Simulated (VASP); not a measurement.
# NaCl (Fm-3m) in VASP: single point with r2SCAN

Aim: the single point of NaCl with r2SCAN.

Everything below comes from runs of VASP 6.6.1. Logs are shortened: lines on timing, memory, paths and dates and some standing lists are left out, and cuts for length are marked.

## Step 1: The cell of the first run

It takes space group Fm-3m (No. 225, cubic). The conventional cell has a = 5.696 Å, b = 5.696 Å, c = 5.696 Å, α = 90.00°, β = 90.00°, γ = 90.00°. Na (site symmetry m-3m) has 6 Cl at 2.85 Å within 3.8 Å. Cl (site symmetry m-3m) has 6 Na at 2.85 Å within 3.8 Å.

## Step 2: Single point, r2SCAN

Contents of POSCAR:

```
NaCl
1.0
    4.0276379069      0.0000000000      0.0000000000
    0.0000000000      4.0276379069      0.0000000000
    0.0000000000      0.0000000000      5.6959401158
Na Cl
2 2
Direct
    0.0000000000      0.0000000000      0.0000000000
    0.5000000000      0.5000000000      0.5000000000
    0.5000000000      0.5000000000      0.0000000000
    0.0000000000      0.0000000000      0.5000000000
```

Contents of INCAR.step1:

```
ALGO     = Normal         # electronic algorithm
EDIFF    = 1E-5           # SCF threshold, eV
ENCUT    = 550            # plane-wave cutoff, eV
GGA      = PE             # functional
GGA_COMPAT= False        
ISMEAR   = 0              # smearing method
LASPH    = True           # aspherical terms in the spheres
LCHARG   = False          # write CHGCAR
LREAL    = False          # projectors in reciprocal space
LWAVE    = True           # write WAVECAR
NBANDS   = 22             # bands
NELM     = 120            # most SCF steps
PREC     = Accurate       # precision mode
SIGMA    = 0.02           # smearing width, eV
```

Contents of INCAR.step2:

```
ALGO     = Normal         # electronic algorithm
EDIFF    = 1E-6           # SCF threshold, eV
ENCUT    = 550            # plane-wave cutoff, eV
GGA_COMPAT= False        
ISIF     = 2              # what is computed and relaxed
ISMEAR   = 0              # smearing method
ISTART   = 1            
LASPH    = True           # aspherical terms in the spheres
LCHARG   = False          # write CHGCAR
LMIXTAU  = True         
LREAL    = False          # projectors in reciprocal space
LWAVE    = False          # write WAVECAR
METAGGA  = R2SCAN         # meta-GGA
NBANDS   = 22             # bands
NELM     = 120            # most SCF steps
PREC     = Accurate       # precision mode
SIGMA    = 0.02           # smearing width, eV
```

Contents of KPOINTS:

```
k-points
0
Gamma
  6 6 4
```

Potentials or basis: VASP PAW PBE potentials, release 64 (Na_pv, Cl).

Started as:

```
cat potpaw_PBE.64/Na_pv/POTCAR potpaw_PBE.64/Cl/POTCAR > POTCAR
cp INCAR.step1 INCAR
mpirun -np 1 vasp_std > vasp.out
cp INCAR.step2 INCAR
mpirun -np 1 vasp_std > vasp.out
```

OUTCAR:

```text
EDIFF = 1E-6
   ENCUT = 550
   ISIF = 2
   ISMEAR = 0
   ISTART = 1
   LASPH = True
   LREAL = False
   METAGGA = R2SCAN
   NELM = 120
   PREC = Accurate

 ion  position               nearest neighbor table
   1  0.000  0.000  0.000-
   2  0.500  0.500  0.500-
   3  0.500  0.500  0.000-
   4  0.000  0.000  0.500-

  LATTYP: Found a simple tetragonal cell.
 ALAT       =     4.0276379069
 C/A-ratio  =     1.4142135533

  Lattice vectors:

 A1 = (   4.0276379069,   0.0000000000,   0.0000000000)
 A2 = (   0.0000000000,   4.0276379069,   0.0000000000)
 A3 = (   0.0000000000,   0.0000000000,   5.6959401158)

Analysis of symmetry for initial positions (statically):
=====================================================================
 Subroutine PRICEL returns following result:

  LATTYP: Found a face centered cubic cell.
 ALAT       =     5.6959401340

  Lattice vectors:

 A1 = (  -2.0138189534,  -2.0138189534,  -2.8479700579)
 A2 = (   2.0138189534,  -2.0138189534,  -2.8479700579)
 A3 = (   0.0000000000,  -4.0276379069,  -0.0000000000)

   2 primitive cells build up your supercell.

 Routine SETGRP: Setting up the symmetry group for a
 simple tetragonal supercell.

 Subroutine GETGRP returns: Found 16 space group operations
 (whereof 16 operations were pure point group operations)
 out of a pool of 16 trial point group operations.

The static configuration has the point symmetry D_4h.

Analysis of symmetry for dynamics (positions and initial velocities):
=====================================================================
 Subroutine PRICEL returns following result:

  LATTYP: Found a face centered cubic cell.
 ALAT       =     5.6959401340

  Lattice vectors:

 A1 = (  -2.0138189534,  -2.0138189534,  -2.8479700579)
 A2 = (   2.0138189534,  -2.0138189534,  -2.8479700579)
 A3 = (   0.0000000000,  -4.0276379069,  -0.0000000000)

   2 primitive cells build up your supercell.

 Routine SETGRP: Setting up the symmetry group for a
 simple tetragonal supercell.

 Subroutine GETGRP returns: Found 16 space group operations
 (whereof 16 operations were pure point group operations)
 out of a pool of 16 trial point group operations.

The dynamic configuration has the point symmetry D_4h.

 Subroutine INISYM returns: Found 16 space group operations
 (whereof 16 operations are pure point group operations),
 and found     2 'primitive' translations

----------------------------------------------------------------------------------------

                                     Primitive cell

  volume of cell :      46.1994

  direct lattice vectors                    reciprocal lattice vectors
    -2.013818953 -2.013818953 -2.847970058    -0.248284484  0.000000000 -0.175563644
     2.013818953 -2.013818953 -2.847970058     0.248284484  0.000000000 -0.175563644
     0.000000000 -4.027637907 -0.000000000    -0.000000000 -0.248284484  0.175563644

  length of vectors
     4.027637894  4.027637894  4.027637907     0.304085149  0.304085149  0.304085149

  position of ions in fractional coordinates (direct lattice)
     0.000000000  0.000000000  0.000000000
     0.500000000  0.500000000  0.500000000

  ion indices of the primitive-cell ions
   primitive index   ion index
                 1           1
                 2           4

----------------------------------------------------------------------------------------

 KPOINTS: k-points

Automatic generation of k-mesh.
 Grid dimensions read from file:
 generate k-points for:    6    6    4

 Generating k-lattice:

  Cartesian coordinates                     Fractional coordinates (reciprocal lattice)
     0.041380747  0.000000000  0.000000000     0.166666667  0.000000000  0.000000000
     0.000000000  0.041380747  0.000000000     0.000000000  0.166666667  0.000000000
     0.000000000  0.000000000  0.043890911     0.000000000  0.000000000  0.250000000

  Length of vectors
     0.041380747  0.041380747  0.043890911

  Shift w.r.t. Gamma in fractional coordinates (k-lattice)
     0.000000000  0.000000000  0.000000000

 Subroutine IBZKPT returns following result:
 ===========================================

 Found     30 irreducible k-points:

 Following reciprocal coordinates:
            Coordinates               Weight
  0.000000  0.000000  0.000000      1.000000
  0.166667  0.000000  0.000000      4.000000
  0.333333  0.000000  0.000000      4.000000
  0.500000  0.000000  0.000000      2.000000
  0.166667  0.166667  0.000000      4.000000
  0.333333  0.166667  0.000000      8.000000
[... 16 lines left out ...]
  0.333333  0.000000  0.500000      4.000000
  0.500000  0.000000  0.500000      2.000000
 [... further k-points ...]
   k-points           NKPTS =     30   k-points in BZ     NKDIM =     30   number of bands    NBANDS=     22
   number of dos      NEDOS =    301   number of ions     NIONS =      4
   total plane-waves  NPLWV =  49152
   dimension x,y,z NGX =    32 NGY =   32 NGZ =   48
   dimension x,y,z NGXF=    64 NGYF=   64 NGZF=   96
   ions per type =               2   2
   NGX,Y,Z   is equivalent  to a cutoff of  13.21, 13.21, 14.01 a.u.
   NGXF,Y,Z  is equivalent  to a cutoff of  26.42, 26.42, 28.02 a.u.
 SYSTEM =  unknown system
   PREC   = accura    normal or accurate (medium, high low for compatibility)
   ISTART =      1    job   : 0-new  1-cont  2-samecut
   ICHARG =      0    charge: 1-file 2-atom 10-const
   ISPIN  =      1    spin polarized calculation?
   LNONCOLLINEAR =      F non collinear calculations
   LSORBIT =      F    spin-orbit coupling
   LASPH  =      T    aspherical Exc in radial PAW
   ENCUT  =  550.0 eV  40.42 Ry    6.36 a.u.   7.70  7.70 10.89*2*pi/ulx,y,z
   NELM   =    120;   NELMIN=  2; NELMDL=  0     # of ELM steps
   EDIFF  = 0.1E-05   stopping-criterion for ELM
   LREAL  =      F    real-space projection
   EDIFFG = 0.1E-04   stopping-criterion for IOM
   NSW    =      0    number of steps for IOM
   IBRION =     -1    ionic relax: 0-MD 1-quasi-New 2-CG
   NFREE  =      0    steps in history (QN), initial steepest desc. (CG)
   ISIF   =      2    stress and relaxation
   ISYM   =      2    0-nonsym 1-usesym 2-fastsym
   POTIM  = 0.5000    time-step for ionic-motion
   TEBEG  =    0.0;   TEEND  =   0.0 temperature during run
   PSTRESS=    0.0 pullay stress
   NELECT =      28.0000    total number of electrons
   NUPDOWN=      -1.0000    fix difference up-down
   EMIN   =  10.00;   EMAX   =-10.00  energy-range for DOS
   EFERMI =   0.00;   METHOD = LEGACY
   ISMEAR =     0;   SIGMA  =   0.02  broadening in eV -4-tet -1-fermi 0-gaus
   EFERMI_NEDOS =   21; number of points for ismear=-14 and -15
   IALGO  =     38    algorithm
   IMIX   =      4    mixing-type and parameters
     AMIX     =   0.40;   BMIX     =  1.00
     AMIX_MAG =   1.60;   BMIX_MAG =  1.00
  volume/ion in A,a.u.               =      23.10       155.88
  Fermi-wavevector in a.u.,A,eV,Ry     =   1.099610  2.077962 16.451383  1.209143
  Thomas-Fermi vector in A             =   2.236008
   LORBIT       =      0    0 simple, 1 ext, 2 COOP (PROOUT), +10 PAW based schemes
   METAGGA = R2SCAN    functional components
   LHFCALC =     F    Hartree Fock is set to
   AEXX    =    0.0000 exact exchange contribution
   IVDW    =     0    specifies the selected vdW correction
   LEPSILON=     F    determine dielectric tensor
   LRPA    =     F    only Hartree local field effects (RPA)
 non-spin polarized calculation
 Gauss-broadening in eV      SIGMA  =   0.02
  energy-cutoff  :      550.00
  volume of cell :       92.40
 maximum number of plane-waves:      2726
 NGX is ok and might be reduce to    32

 number of electron      27.9999979 magnetization

 Free energy of the ion-electron system (eV)
  ---------------------------------------------------
  ext. energy  EPLUGINS =         0.00000000
  ---------------------------------------------------
  free energy    TOTEN  =       -27.55878639 eV

  energy without entropy =      -27.55878639  energy(sigma->0) =      -27.55878639

 E-fermi :  -1.1527     XC(G=0):  -8.5065

 val. band max:       -1.3306093822   @ k =   0.0000   0.0000   0.0000
 cond. band min:       4.4706754896   @ k =   0.0000   0.0000   0.0000
 fundamental gap:      5.8012848718
 Fermi energy:        -1.1527473065

 k-point     1 :       0.0000    0.0000    0.0000
  band No.  band energies     occupation
      1     -22.9230      2.00000
      2     -22.9140      2.00000
      3     -22.9140      2.00000
      4     -22.9073      2.00000
      5     -22.9073      2.00000
      6     -22.9066      2.00000
[... 14 lines left out ...]
     21      10.6544      0.00000
     22      12.6126      0.00000

 k-point     2 :       0.1667    0.0000    0.0000
  band No.  band energies     occupation
      1     -22.9217      2.00000
      2     -22.9169      2.00000
      3     -22.9131      2.00000
      4     -22.9112      2.00000
      5     -22.9075      2.00000
      6     -22.9073      2.00000
[... 14 lines left out ...]
     21      10.6600      0.00000
     22      12.0896      0.00000

 k-point     3 :       0.3333    0.0000    0.0000
  band No.  band energies     occupation
      1     -22.9225      2.00000
      2     -22.9192      2.00000
      3     -22.9183      2.00000
      4     -22.9111      2.00000
      5     -22.9101      2.00000
      6     -22.9077      2.00000
[... 14 lines left out ...]
     21      11.3622      0.00000
     22      11.4247      0.00000
[... 476 lines left out ...]
 k-point    23 :       0.3333    0.0000    0.5000
  band No.  band energies     occupation
      1     -22.9281      2.00000
      2     -22.9281      2.00000
      3     -22.9094      2.00000
      4     -22.9094      2.00000
      5     -22.9088      2.00000
      6     -22.9088      2.00000
[... 14 lines left out ...]
     21      10.6343      0.00000
     22      10.6343      0.00000

 k-point    24 :       0.5000    0.0000    0.5000
  band No.  band energies     occupation
      1     -22.9316      2.00000
      2     -22.9316      2.00000
      3     -22.9090      2.00000
      4     -22.9090      2.00000
      5     -22.9085      2.00000
      6     -22.9085      2.00000
[... 14 lines left out ...]
     21      10.3669      0.00000
     22      10.3669      0.00000

 [... further k-points ...]

------------------------ aborting loop because EDIFF is reached ----------------------------------------

  FORCE on cell =-STRESS in cart. coord.  units (eV):
  Direction    XX          YY          ZZ          XY          YZ          ZX
  --------------------------------------------------------------------------------------
  -------------------------------------------------------------------------------------
  Total       -0.7798469     -0.7798469     -0.7214578      0.0000000      0.0000000     -0.0000000
  in kB      -13.5223965    -13.5223965    -12.5099402      0.0000000      0.0000000     -0.0000000
  external PRESSURE =     -13.1849111 kB  Pullay stress =       0.0000000 kB

 VOLUME and BASIS-vectors are now :
 -----------------------------------------------------------------------------
  energy-cutoff  :      550.00
  volume of cell :       92.40
      direct lattice vectors                 reciprocal lattice vectors
     4.027637907  0.000000000  0.000000000     0.248284484  0.000000000  0.000000000
     0.000000000  4.027637907  0.000000000     0.000000000  0.248284484  0.000000000
     0.000000000  0.000000000  5.695940116     0.000000000  0.000000000  0.175563644

 POSITION                                       TOTAL-FORCE (eV/Angst)
 -----------------------------------------------------------------------------------
      0.00000      0.00000      0.00000         0.000000      0.000000      0.000000
      2.01382      2.01382      2.84797         0.000000      0.000000      0.000000
      2.01382      2.01382      0.00000        -0.000000     -0.000000     -0.000000
      0.00000      0.00000      2.84797         0.000000      0.000000      0.000000
 -----------------------------------------------------------------------------------
    total drift:                                0.000000     -0.000000     -0.000000

  FREE ENERGIE OF THE ION-ELECTRON SYSTEM (eV)
  ---------------------------------------------------
  free  energy   TOTEN  =       -27.5587863865 eV

  energy  without entropy=      -27.5587863865  energy(sigma->0) =      -27.55878639
```

Wall time 2.8 min (1 thread of Intel Xeon 8481C, shared host); peak memory 0.24 GiB.

Results:

* Free energy: -27.5588 eV
* Pressure: -1.3 GPa
* Band gap on the k mesh: 5.80 eV

Levels at points of the mesh, in eV from the valence-band top:
| k point | band 12 | band 13 | band 14 | band 15 | band 16 | band 17 |
| --- | --- | --- | --- | --- | --- | --- |
| (0.00, 0.00, 0.00) | 0.00 | 0.00 | 0.00 | 5.80 | 8.36 | 8.64 |
| (0.50, 0.00, 0.00) | -0.76 | -0.26 | -0.26 | 8.85 | 8.85 | 10.29 |
| (0.50, 0.50, 0.00) | -0.58 | -0.58 | -0.58 | 8.36 | 8.36 | 8.63 |
| (0.00, 0.00, 0.50) | -0.31 | -0.31 | -0.31 | 7.76 | 7.76 | 9.70 |
| (0.50, 0.00, 0.50) | -0.26 | -0.26 | -0.26 | 7.89 | 7.89 | 11.37 |
| (0.50, 0.50, 0.50) | -1.14 | -0.72 | -0.72 | 9.65 | 9.65 | 10.29 |

Caveat: the PAW data sets were made with another functional, which shifts forces and pressure a little.
